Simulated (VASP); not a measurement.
# SiC62 (a cell with a defect) in VASP: further runs, part 2 of 2

VASP 6.6.1.

**3. Single point, r2SCAN**

File POSCAR:

```
SiC62
1.0
    7.1076060000      0.0000000000      0.0000000000
    0.0000000000      7.1076060000      0.0000000000
    0.0000000000      0.0000000000      7.1076060000
C Si
62 1
Direct
    0.9984820000      0.9983790000      0.9981770000
    0.9984920000      0.9984060000      0.4985170000
    0.9984950000      0.4987100000      0.9982110000
    0.0001300000      0.4988990000      0.4986900000
    0.4987990000      0.9984010000      0.9982080000
    0.4990000000      0.0000370000      0.4986760000
    0.4990000000      0.4988780000      0.9998500000
    0.1246060000      0.1245000000      0.1242920000
    0.1245820000      0.1244610000      0.6239480000
    0.1245820000      0.6241640000      0.1242520000
    0.1229530000      0.6239810000      0.6237870000
    0.6242850000      0.1244660000      0.1242650000
    0.6240790000      0.1228360000      0.6237940000
    0.6240860000      0.6239970000      0.1226380000
    0.2498290000      0.2497240000      0.0011830000
    0.2529550000      0.2528480000      0.5018040000
    0.2464060000      0.7500030000      0.0002800000
    0.2459610000      0.7535460000      0.4982690000
    0.7500960000      0.2462960000      0.0002970000
    0.7536310000      0.2458660000      0.4982940000
    0.7468730000      0.7467660000      0.9952110000
    0.7502720000      0.7502130000      0.4842850000
    0.3762130000      0.3761030000      0.1272680000
    0.3728040000      0.3726590000      0.6381610000
    0.3729870000      0.8765760000      0.1221790000
    0.3694510000      0.8769870000      0.6241760000
    0.8766700000      0.3728680000      0.1221950000
    0.8771190000      0.3693280000      0.6242050000
    0.8732600000      0.8731520000      0.1212840000
    0.8701280000      0.8700290000      0.6206640000
    0.2498310000      0.0013930000      0.2495330000
    0.2464160000      0.0004640000      0.7497990000
    0.2529430000      0.5020030000      0.2526300000
    0.2459410000      0.4984670000      0.7533530000
    0.7500850000      0.0004830000      0.2461040000
    0.7468640000      0.9954010000      0.7465600000
    0.7536360000      0.4984960000      0.2456700000
    0.7503070000      0.4844810000      0.7500840000
    0.3762160000      0.1274750000      0.3759140000
    0.3729880000      0.1223790000      0.8763640000
    0.3727580000      0.6384130000      0.3723760000
    0.3694330000      0.6243950000      0.8768120000
    0.8766610000      0.1223930000      0.3726670000
    0.8732550000      0.1214840000      0.8729480000
    0.8771350000      0.6244250000      0.3691070000
    0.8701410000      0.6208710000      0.8698420000
    0.0014850000      0.2497390000      0.2495450000
    0.0005720000      0.2463130000      0.7497990000
    0.0005800000      0.7499890000      0.2461100000
    0.9954920000      0.7467530000      0.7465500000
    0.5020980000      0.2528220000      0.2526230000
    0.4985560000      0.2458240000      0.7533620000
    0.4985610000      0.7535600000      0.2456450000
    0.4845820000      0.7502680000      0.7501010000
    0.1275860000      0.3761220000      0.3759220000
    0.1225020000      0.3728750000      0.8763610000
    0.1225010000      0.8765650000      0.3726740000
    0.1215920000      0.8731340000      0.8729290000
    0.6384940000      0.3726190000      0.3723920000
    0.6245320000      0.3692990000      0.8768440000
    0.6245250000      0.8770350000      0.3690970000
    0.6209800000      0.8700480000      0.8698510000
    0.5615400000      0.5613870000      0.5612460000
```

File INCAR.step1:

```
ALGO     = Normal         # electronic algorithm
EDIFF    = 1E-4           # SCF threshold, eV
ENCUT    = 520            # plane-wave cutoff, eV
GGA      = PE             # functional
ISMEAR   = -1             # smearing method
ISYM     = 0            
LASPH    = T              # aspherical terms in the spheres
LCHARG   = F              # write CHGCAR
LREAL    = Auto         
LWAVE    = T              # write WAVECAR
NBANDS   = 163            # bands
NELM     = 100            # most SCF steps
PREC     = Accurate       # precision mode
SIGMA    = 0.05           # smearing width, eV
```

File INCAR.step2:

```
ALGO     = Normal         # electronic algorithm
EDIFF    = 1E-6           # SCF threshold, eV
ENCUT    = 520            # plane-wave cutoff, eV
ISIF     = 2              # what is computed and relaxed
ISMEAR   = -1             # smearing method
ISTART   = 1            
ISYM     = 0            
LASPH    = T              # aspherical terms in the spheres
LCHARG   = F              # write CHGCAR
LMIXTAU  = T            
LREAL    = Auto         
LWAVE    = F              # write WAVECAR
METAGGA  = R2SCAN         # meta-GGA
NBANDS   = 163            # bands
NELM     = 100            # most SCF steps
PREC     = Accurate       # precision mode
SIGMA    = 0.05           # smearing width, eV
```

File KPOINTS:

```
Automatic mesh
0
Gamma
  1 1 1
  0.25 0.25 0.25
```

Potentials or basis: VASP PAW PBE potentials, release 64 (C, Si).

On the command line:

```bash
cat potpaw_PBE.64/C/POTCAR potpaw_PBE.64/Si/POTCAR > POTCAR
cp INCAR.step1 INCAR
mpirun -np 1 vasp_std > vasp.out
cp INCAR.step2 INCAR
mpirun -np 1 vasp_std > vasp.out
```

OUTCAR:

```text
EDIFF = 1E-6
   ENCUT = 520
   ISIF = 2
   ISMEAR = -1
   ISTART = 1
   ISYM = 0
   LASPH = T
   LREAL = Auto
   METAGGA = R2SCAN
   NELM = 100
   PREC = Accurate

 ion  position               nearest neighbor table
   1  0.998  0.998  0.998-  29 1.53  44 1.53  58 1.53   8 1.55
   2  0.998  0.998  0.499-  43 1.53  57 1.53   9 1.55  30 1.56
   3  0.998  0.499  0.998-  27 1.53  56 1.53  10 1.55  46 1.56
   4  0.000  0.499  0.499-  11 1.53  55 1.53  28 1.55  45 1.55
   5  0.499  0.998  0.998-  25 1.53  40 1.53  12 1.55  62 1.56
   6  0.499  0.000  0.499-  13 1.53  39 1.53  26 1.55  61 1.55
[... 54 lines left out ...]
  61  0.625  0.877  0.369-  22 1.51  35 1.53  53 1.53   6 1.55
  62  0.621  0.870  0.870-  36 1.54  21 1.54  54 1.55   5 1.56
  63  0.562  0.561  0.561-  24 1.97  22 1.97  38 1.97  59 1.98  41 1.98  54 1.98

IMPORTANT INFORMATION: All symmetrisations will be switched off!
NOSYMM: (Re-)initialisation of all symmetry stuff for point group C_1.

----------------------------------------------------------------------------------------

                                     Primitive cell

  volume of cell :     359.0625

  direct lattice vectors                    reciprocal lattice vectors
     7.107606000  0.000000000  0.000000000     0.140694349  0.000000000  0.000000000
     0.000000000  7.107606000  0.000000000     0.000000000  0.140694349  0.000000000
     0.000000000  0.000000000  7.107606000     0.000000000  0.000000000  0.140694349

  length of vectors
     7.107606000  7.107606000  7.107606000     0.140694349  0.140694349  0.140694349

  position of ions in fractional coordinates (direct lattice)
     0.998482000  0.998379000  0.998177000
     0.998492000  0.998406000  0.498517000
     0.998495000  0.498710000  0.998211000
     0.000130000  0.498899000  0.498690000
     0.498799000  0.998401000  0.998208000
     0.499000000  0.000037000  0.498676000
[... 55 lines left out ...]
     0.620980000  0.870048000  0.869851000
     0.561540000  0.561387000  0.561246000

  ion indices of the primitive-cell ions
   primitive index   ion index
                 1           1
                 2           2
                 3           3
                 4           4
                 5           5
                 6           6
[... 55 lines left out ...]
                62          62
                63          63

----------------------------------------------------------------------------------------

 KPOINTS: Automatic mesh

Automatic generation of k-mesh.
 Grid dimensions read from file:
 generate k-points for:    1    1    1

 Generating k-lattice:

  Cartesian coordinates                     Fractional coordinates (reciprocal lattice)
     0.140694349  0.000000000  0.000000000     1.000000000  0.000000000  0.000000000
     0.000000000  0.140694349  0.000000000     0.000000000  1.000000000  0.000000000
     0.000000000  0.000000000  0.140694349     0.000000000  0.000000000  1.000000000

  Length of vectors
     0.140694349  0.140694349  0.140694349

  Shift w.r.t. Gamma in fractional coordinates (k-lattice)
     0.250000000  0.250000000  0.250000000

 Subroutine IBZKPT returns following result:
 ===========================================

 Found      4 irreducible k-points:

 Following reciprocal coordinates:
            Coordinates               Weight
  0.250000  0.250000  0.250000      2.000000
 -0.250000  0.250000  0.250000      2.000000
 -0.250000 -0.250000  0.250000      2.000000
  0.250000 -0.250000  0.250000      2.000000
   k-points           NKPTS =      4   k-points in BZ     NKDIM =      4   number of bands    NBANDS=    163
   number of dos      NEDOS =    301   number of ions     NIONS =     63
   total plane-waves  NPLWV = 157464
   dimension x,y,z NGX =    54 NGY =   54 NGZ =   54
   dimension x,y,z NGXF=   108 NGYF=  108 NGZF=  108
   ions per type =              62   1
   NGX,Y,Z   is equivalent  to a cutoff of  12.63, 12.63, 12.63 a.u.
   NGXF,Y,Z  is equivalent  to a cutoff of  25.26, 25.26, 25.26 a.u.
 SYSTEM =  unknown system
   PREC   = accura    normal or accurate (medium, high low for compatibility)
   ISTART =      1    job   : 0-new  1-cont  2-samecut
   ICHARG =      0    charge: 1-file 2-atom 10-const
   ISPIN  =      1    spin polarized calculation?
   LNONCOLLINEAR =      F non collinear calculations
   LSORBIT =      F    spin-orbit coupling
   LASPH  =      T    aspherical Exc in radial PAW
   ENCUT  =  520.0 eV  38.22 Ry    6.18 a.u.  13.22 13.22 13.22*2*pi/ulx,y,z
   NELM   =    100;   NELMIN=  2; NELMDL=  0     # of ELM steps
   EDIFF  = 0.1E-05   stopping-criterion for ELM
   LREAL  =      T    real-space projection
   EDIFFG = 0.1E-04   stopping-criterion for IOM
   NSW    =      0    number of steps for IOM
   IBRION =     -1    ionic relax: 0-MD 1-quasi-New 2-CG
   NFREE  =      0    steps in history (QN), initial steepest desc. (CG)
   ISIF   =      2    stress and relaxation
   ISYM   =      0    0-nonsym 1-usesym 2-fastsym
   POTIM  = 0.5000    time-step for ionic-motion
   TEBEG  =    0.0;   TEEND  =   0.0 temperature during run
   PSTRESS=    0.0 pullay stress
   NELECT =     252.0000    total number of electrons
   NUPDOWN=      -1.0000    fix difference up-down
   EMIN   =  10.00;   EMAX   =-10.00  energy-range for DOS
   EFERMI =   0.00;   METHOD = LEGACY
   ISMEAR =    -1;   SIGMA  =   0.05  broadening in eV -4-tet -1-fermi 0-gaus
   EFERMI_NEDOS =   21; number of points for ismear=-14 and -15
   IALGO  =     38    algorithm
   IMIX   =      4    mixing-type and parameters
     AMIX     =   0.40;   BMIX     =  1.00
     AMIX_MAG =   1.60;   BMIX_MAG =  1.00
  volume/ion in A,a.u.               =       5.70        38.46
  Fermi-wavevector in a.u.,A,eV,Ry     =   1.454850  2.749269 28.797950  2.116590
  Thomas-Fermi vector in A             =   2.571953
   LORBIT       =      0    0 simple, 1 ext, 2 COOP (PROOUT), +10 PAW based schemes
   METAGGA = R2SCAN    functional components
   LHFCALC =     F    Hartree Fock is set to
   AEXX    =    0.0000 exact exchange contribution
   IVDW    =     0    specifies the selected vdW correction
   LEPSILON=     F    determine dielectric tensor
   LRPA    =     F    only Hartree local field effects (RPA)
 non-spin polarized calculation
  energy-cutoff  :      520.00
  volume of cell :      359.06
 maximum number of plane-waves:      9651
 NGX is ok and might be reduce to    54

 number of electron     251.9999999 magnetization

 Free energy of the ion-electron system (eV)
  ---------------------------------------------------
  ext. energy  EPLUGINS =         0.00000000
  ---------------------------------------------------
  free energy    TOTEN  =      -612.31942589 eV

  energy without entropy =     -612.27489013  energy(sigma->0) =     -612.29715801

 E-fermi :  10.3364     XC(G=0): -14.2673

 val. band max:        9.8057381681   @ k =  -0.2500   0.2500   0.2500
 cond. band min:      10.3438770663   @ k =   0.2500   0.2500   0.2500
 fundamental gap:      0.5381388982
 Fermi energy:        10.3364042735

 k-point     1 :       0.2500    0.2500    0.2500
  band No.  band energies     occupation
      1     -12.4426      2.00000
      2     -11.3485      2.00000
      3     -11.3479      2.00000
      4     -10.9749      2.00000
      5     -10.1667      2.00000
      6     -10.1662      2.00000
[... 130 lines left out ...]
    137      16.5148      0.00000
    138      16.8651      0.00000

 k-point     2 :      -0.2500    0.2500    0.2500
  band No.  band energies     occupation
      1     -12.4478      2.00000
      2     -11.3476      2.00000
      3     -11.2347      2.00000
      4     -11.1112      2.00000
      5     -10.1678      2.00000
      6     -10.0429      2.00000
[... 130 lines left out ...]
    137      16.4228      0.00000
    138      16.8951      0.00000

 k-point     3 :      -0.2500   -0.2500    0.2500
  band No.  band energies     occupation
      1     -12.4478      2.00000
      2     -11.3482      2.00000
      3     -11.2345      2.00000
      4     -11.1108      2.00000
      5     -10.1682      2.00000
      6     -10.0432      2.00000
[... 130 lines left out ...]
    137      16.4239      0.00000
    138      16.8948      0.00000

 k-point     4 :       0.2500   -0.2500    0.2500
  band No.  band energies     occupation
      1     -12.4478      2.00000
      2     -11.3478      2.00000
      3     -11.2346      2.00000
      4     -11.1111      2.00000
      5     -10.1679      2.00000
      6     -10.0431      2.00000
[... 130 lines left out ...]
    137      16.4234      0.00000
    138      16.8948      0.00000
 [bands above 138 left out]

------------------------ aborting loop because EDIFF is reached ----------------------------------------

  FORCE on cell =-STRESS in cart. coord.  units (eV):
  Direction    XX          YY          ZZ          XY          YZ          ZX
  --------------------------------------------------------------------------------------
  -------------------------------------------------------------------------------------
  Total       16.3481495     16.4002781     16.4562751    -14.0809420    -14.1336078    -14.1081664
  in kB       72.9472874     73.1798913     73.4297560    -62.8307520    -63.0657525    -62.9522302
  external PRESSURE =      73.1856449 kB  Pullay stress =       0.0000000 kB

 VOLUME and BASIS-vectors are now :
 -----------------------------------------------------------------------------
  energy-cutoff  :      520.00
  volume of cell :      359.06
      direct lattice vectors                 reciprocal lattice vectors
     7.107606000  0.000000000  0.000000000     0.140694349  0.000000000  0.000000000
     0.000000000  7.107606000  0.000000000     0.000000000  0.140694349  0.000000000
     0.000000000  0.000000000  7.107606000     0.000000000  0.000000000  0.140694349

 POSITION                                       TOTAL-FORCE (eV/Angst)
 -----------------------------------------------------------------------------------
      7.09682      7.09608      7.09465         0.031013      0.029874      0.029498
      7.09689      7.09628      3.54326         0.232205      0.230139     -0.171608
      7.09691      3.54463      7.09489         0.233363     -0.168158      0.227656
      0.00092      3.54598      3.54449         0.038441      0.082588      0.081262
      3.54527      7.09624      7.09487        -0.162255      0.231512      0.230453
      3.54670      0.00026      3.54439         0.082656      0.033968      0.084050
[... 55 lines left out ...]
      4.41368      6.18396      6.18256         0.003088     -0.231328     -0.230064
      3.99121      3.99012      3.98912        -0.000179      0.008001     -0.002498
 -----------------------------------------------------------------------------------
    total drift:                                0.001303      0.017777      0.035076

  FREE ENERGIE OF THE ION-ELECTRON SYSTEM (eV)
  ---------------------------------------------------
  free  energy   TOTEN  =      -612.3194258863 eV

  energy  without entropy=     -612.2748901252  energy(sigma->0) =     -612.29715801
```

It took 26 min on 1 thread of Oxide Virtual Turin-like, shared host; peak memory 0.48 GiB.

What came out:

- Free energy: -612.3194 eV
- Pressure: 7.3 GPa
- Largest force: 0.372 eV/Å
- Band gap on the k mesh: zero (filled and empty bands touch)

Forces in eV/Å, atoms in the order of the input:
```
C    0.031  0.030  0.029
C    0.232  0.230 -0.172
C    0.233 -0.168  0.228
C    0.038  0.083  0.081
C   -0.162  0.232  0.230
C    0.083  0.034  0.084
C    0.084  0.083  0.033
C   -0.040 -0.040 -0.033
C   -0.237 -0.233  0.165
C   -0.241  0.161 -0.233
C   -0.036 -0.074 -0.076
C    0.154 -0.239 -0.236
C   -0.074 -0.032 -0.076
C   -0.073 -0.076 -0.030
C    0.061  0.060  0.121
C    0.232  0.232  0.000
C    0.088  0.003  0.074
C    0.062  0.067  0.014
C    0.008  0.087  0.075
C    0.069  0.058  0.011
C    0.085  0.087  0.126
C    0.088  0.079  0.130
C   -0.086 -0.084 -0.143
C   -0.081 -0.074 -0.118
C   -0.004 -0.094 -0.075
C   -0.070 -0.049 -0.018
C   -0.093  0.003 -0.074
C   -0.057 -0.068 -0.022
C   -0.059 -0.056 -0.125
C   -0.238 -0.238  0.011
C    0.061  0.122  0.057
C    0.087  0.077  0.002
C    0.232 -0.002  0.230
C    0.066  0.014  0.068
C    0.011  0.076  0.086
C    0.091  0.128  0.088
C    0.069  0.010  0.054
C    0.083  0.131  0.068
C   -0.087 -0.144 -0.084
C   -0.006 -0.075 -0.095
C   -0.075 -0.131 -0.059
C   -0.069 -0.021 -0.055
C   -0.091 -0.072  0.002
C   -0.057 -0.127 -0.055
C   -0.061 -0.028 -0.063
C   -0.233  0.004 -0.232
C    0.125  0.058  0.055
C    0.081  0.086  0.005
C    0.077  0.011  0.084
C    0.131  0.091  0.090
C   -0.001  0.235  0.233
C    0.022  0.064  0.069
C    0.021  0.067  0.056
C    0.135  0.070  0.066
C   -0.146 -0.087 -0.084
C   -0.079 -0.002 -0.093
C   -0.075 -0.093 -0.002
C   -0.127 -0.053 -0.053
C   -0.125 -0.067 -0.064
C   -0.031 -0.065 -0.060
C   -0.029 -0.059 -0.064
C    0.003 -0.231 -0.230
Si   0.000  0.008 -0.002
```

Caveat: the k points lie up to 0.44 Å⁻¹ apart; the PAW data sets were made with another functional, which shifts forces and pressure a little.

The gap in the log of VASP goes by the Fermi energy; the results here count the filled bands.